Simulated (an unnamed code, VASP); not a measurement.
Se: VASP beside the unnamed code

File INCAR:

```
  PREC = Accurate
  ENCUT = 500
  EDIFF = 1E-6
  ISMEAR = 0
  SIGMA = 0.01
  LREAL = F
  LASPH = T
  NELM = 120
  ALGO = Normal
  ISIF = 2
  LWAVE = F
  LCHARG = F
  GGA = LIBXC
  LIBXC1 = GGA_X_PBE
  LIBXC2 = GGA_C_PBE_SOL
  NBANDS = 16
  GGA_COMPAT = F
```

File KPOINTS:

```
regular mesh
0
Gamma
  7 7 6
```

POSCAR

```
Se
1.0
    4.3662000000      0.0000000000      0.0000000000
   -2.1831000000      3.7812401180      0.0000000000
    0.0000000000      0.0000000000      4.9536000000
Se
3
Direct
    0.7838560000      0.7670990000      0.0208900000
    0.0303990000      0.2187370000      0.6482350000
    0.2062290000     -0.0113930000      0.3434140000
```

input.yaml

```yaml
crystal:
  lattice: { a: 4.3662, b: 4.3662, c: 4.9536, alpha: 90.0, beta: 90.0, gamma: 120.0 }
  atoms:
    - { symbol: Se, position: [0.783856, 0.767099, 0.02089] }
    - { symbol: Se, position: [0.030399, 0.218737, 0.648235] }
    - { symbol: Se, position: [0.206229, -0.011393, 0.343414] }
kpoints:
  mp_grid: { grid: [7, 7, 6] }
  band_path:
    path:
      - [0.0, 0.0, 0.0]
      - [0.5, 0.0, 0.0]
      - [0.3333333333, 0.3333333333, 0.0]
      - [0.0, 0.0, 0.0]
      - [0.0, 0.0, 0.5]
      - [0.5, 0.0, 0.5]
      - [0.3333333333, 0.3333333333, 0.5]
      - [0.0, 0.0, 0.5]
    npoints: 6
scf:
  occupations: { method: fixed }
hamiltonian:
  xc: { exchange: pbe, correlation: pbesol }
  pseudopotentials: { kind: all_electron, lapw: { basis_error: 0.0005 } }
output:
  forces: true
  stress: true
  eigenvalues: true
```

Change from the starting cell: atoms moved at random, drawn with an rms of 0.15 Å.

Alike in both runs: functional pbe exchange, pbesol correlation; k mesh 7 × 7 × 6; no spin polarisation.

|  | VASP | unnamed code |
| --- | --- | --- |
| version | VASP 6.6.1 | unnamed code |
| potentials or method | VASP PAW PBE potentials, release 64 (Se), cutoff 500 eV | all-electron LAPW, scalar-relativistic |
| occupations | gaussian, width 0.01 eV | fixed |
| task | single point | band structure |

|  | VASP | unnamed code | unnamed code less VASP |
| --- | --- | --- | --- |
| gap on the k mesh at the Fermi level (eV) | 0.29 | 0.31 | +0.012 |
| least direct gap on the mesh (eV) | 0.67 | 0.69 | +0.024 |
| pressure (GPa) | 9.1 | 8.8 | -0.24 |
| traceless stress, the component that is largest in VASP (GPa) | 6.71 | 6.60 | -0.111 |
| rms of the force components (eV/Å) | 1.745 | 1.704 | -0.0411 |

VASP's potentials were made for PBE, not for pbe exchange, pbesol correlation. Atom by atom the forces differ by 0.043 eV/Å (rms over components). The unnamed code ran all-electron here, and VASP with PAW potentials.

Cost of the runs:

- unnamed code: 205 s of wall time on 2 threads of an Intel Xeon Platinum 8488C (Sapphire Rapids), started by `dft run input.yaml --threads 2 --pin off --max-ram 6144MiB --backend cpu --events-out ev --progress --plain --runs-dir out`.

Each time is that of a single run on a host shared with other jobs, which can slow it. A run may also have computed things that aren't shown. The unnamed code was a development build.
